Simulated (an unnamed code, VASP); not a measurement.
**Two plane-wave programs on SrCl2**

The input INCAR:

```
SYSTEM = SrCl2
PREC     = Accurate       ! precision mode
ENCUT    = 520            ! plane-wave cutoff, eV
EDIFF    = 1E-7           ! SCF threshold, eV
ISMEAR   = -1             ! smearing method
SIGMA    = 0.02           ! smearing width, eV
LREAL    = .FALSE.        ! projectors in reciprocal space
LASPH    = .TRUE.         ! aspherical terms in the spheres
NELM     = 60             ! most SCF steps
ALGO     = Normal         ! electronic algorithm
ISIF     = 2              ! what is computed and relaxed
LWAVE    = .FALSE.        ! write WAVECAR
LCHARG   = .TRUE.         ! write CHGCAR
GGA      = PE             ! functional
LELF     = .TRUE.         ! ELF
LVHAR    = .TRUE.       
NBANDS   = 19             ! bands
```

KPOINTS

```
Automatic mesh
0
G
  6 6 6
  0 0 0
```

File POSCAR:

```
SrCl2
1.0
    0.0000000000      3.4977180853      3.4977180853
    3.6197884464      0.0000000000      3.4977180853
    3.6197884464      3.4977180853      0.0000000000
Sr Cl
1 2
Direct
    0.0000000000      0.0000000000      0.0000000000
    0.2500000000      0.2500000000      0.2500000000
    0.7500000000      0.7500000000      0.7500000000
```

Input for the unnamed code:

```yaml
crystal:
  lattice:
    - [0.0, 3.4977180853, 3.4977180853]
    - [3.6197884464, 0.0, 3.4977180853]
    - [3.6197884464, 3.4977180853, 0.0]
  atoms:
    - { symbol: Sr, position: [0.0, 0.0, 0.0] }
    - { symbol: Cl, position: [0.25, 0.25, 0.25] }
    - { symbol: Cl, position: [0.75, 0.75, 0.75] }
kpoints:
  mp_grid: { grid: [6, 6, 6] }
  band_path:
    path:
      - [0.0, 0.0, 0.0]
      - [0.5, 0.0, 0.5]
      - [0.625, 0.25, 0.625]
      - [0.375, 0.375, 0.75]
      - [0.5, 0.5, 0.5]
      - [0.5, 0.25, 0.75]
    npoints: 1
hamiltonian:
  xc: pbe
scf:
  occupations: { method: fermi_dirac, width: 0.02 }
  n_extra_bands: 4
output:
  forces: true
  stress: true
  eigenvalues: true
```

Change from the starting cell: uniaxial_x strain +3.5%.

Alike in both runs: task single point; functional PBE; k mesh 6 × 6 × 6; occupations fermi-dirac, width 0.02 eV; no spin polarisation.

```csv
,VASP,unnamed code
version,VASP 6.6.1,unnamed code
potentials or method,"VASP PAW PBE potentials, release 64 (Sr_sv, Cl)","plane waves, PAW"
plane-wave cutoff (eV),520,420
valence electrons in the cell,24,24
```

```csv
,VASP,unnamed code,unnamed code less VASP
gap on the k mesh at the Fermi level (eV),5.07,5.08,+0.004
pressure (GPa),-0.4,-0.5,-0.07
"traceless stress, the component that is largest in VASP (GPa)",-1.10,-1.10,-0.006
```

With one functional, cell and mesh, what is left measures potentials, basis and numerics.
